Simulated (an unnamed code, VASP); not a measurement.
**PdAuN: VASP beside the unnamed code**

File INCAR:

```
SYSTEM = PdAuN
ALGO     = Normal         ! electronic algorithm
EDIFF    = 1E-7           ! SCF threshold, eV
EDIFFG   = -0.01          ! ionic threshold
ENCUT    = 600            ! plane-wave cutoff, eV
GGA      = PE             ! functional
GGA_COMPAT= .FALSE.      
IBRION   = 2              ! ionic algorithm
ISIF     = 3              ! what is computed and relaxed
ISMEAR   = 0              ! smearing method
LASPH    = .TRUE.         ! aspherical terms in the spheres
LCHARG   = .FALSE.        ! write CHGCAR
LREAL    = .FALSE.        ! projectors in reciprocal space
LWAVE    = .FALSE.        ! write WAVECAR
NELM     = 120            ! most SCF steps
NELMIN   = 4            
NSW      = 100            ! ionic steps
PREC     = Accurate       ! precision mode
SIGMA    = 0.1            ! smearing width, eV
```

KPOINTS

```
k-points
0
G
  12 12 12
  0 0 0
```

The input POSCAR:

```
PdAuN
1.0
    3.8710778914      0.0000000000      0.0000000000
    0.0000000000      3.8710778914      0.0000000000
    0.0000000000      0.0000000000      3.6494149633
Pd Au N
1 1 1
Direct
    0.5000000000      0.5000000000      0.0000000000
    0.0000000000      0.0000000000      0.0000000000
    0.5000000000      0.5000000000      0.5000000000
```

Input for the unnamed code:

```yaml
crystal:
  lattice:
    - [3.8710778914, 0.0, 0.0]
    - [0.0, 3.8710778914, 0.0]
    - [0.0, 0.0, 3.6494149633]
  atoms:
    - { symbol: Pd, position: [0.5, 0.5, 0.0] }
    - { symbol: Au, position: [0.0, 0.0, 0.0] }
    - { symbol: "N", position: [0.5, 0.5, 0.5] }
basis:
  ecutwfc: 420
kpoints:
  mp_grid: { grid: [12, 12, 12] }
hamiltonian:
  xc: pbe
scf:
  occupations: { method: gaussian, width: 0.1 }
output:
  forces: true
  stress: true
  eigenvalues: true
relax:
  adjacent_minimum: "off"
  f_tol: 0.01
  max_steps: 80
  cell: { stress_tol: 0.05 }
```

Alike in both runs: task relaxation of cell and atoms; functional PBE; k mesh 12 × 12 × 12; occupations gaussian, width 0.1 eV; no spin polarisation.

|  | VASP | unnamed code |
| --- | --- | --- |
| version | VASP 6.6.1 | unnamed code |
| potentials or method | VASP PAW PBE potentials, release 64 (Pd, Au, N) | scalar-relativistic, plane waves, PAW |
| plane-wave cutoff (eV) | 600 | 420 |
| valence electrons in the cell | 26 | 42 |

The unnamed code gave:

| Property | Result |
| --- | --- |
| gap on the k mesh at the Fermi level, each at its own relaxed structure (eV) | none |
| relaxed volume (Å³/atom) | 18.17 |
| relaxed length of the cell vector where the two differ most in proportion (Å) | 3.657 |

What did VASP give for the same quantities?

gap on the k mesh at the Fermi level, each at its own relaxed structure (eV): none; relaxed volume (Å³/atom): 18.09; relaxed length of the cell vector where the two differ most in proportion (Å): 3.649.

A gap of «none» marks a metal or a gap that the smearing closes. VASP's potentials hold 26 valence electrons a cell and the unnamed code's 42, so a difference there can come from the potentials and not from the codes.

Neither program's run includes spin-orbit coupling.

Run times:

- unnamed code: 49 s of wall time on 1 thread of an Intel Xeon Platinum 8259CL (Skylake/Cascade Lake), started by `dft run input.yaml --threads 1 --pin off --max-ram 2048MiB --backend cpu --events-out ev --progress --plain --runs-dir out`.

Each time is that of a single run on a shared host, so it is rough. The unnamed code's time covers its whole relaxation, of 4 steps. The unnamed code was a development build.
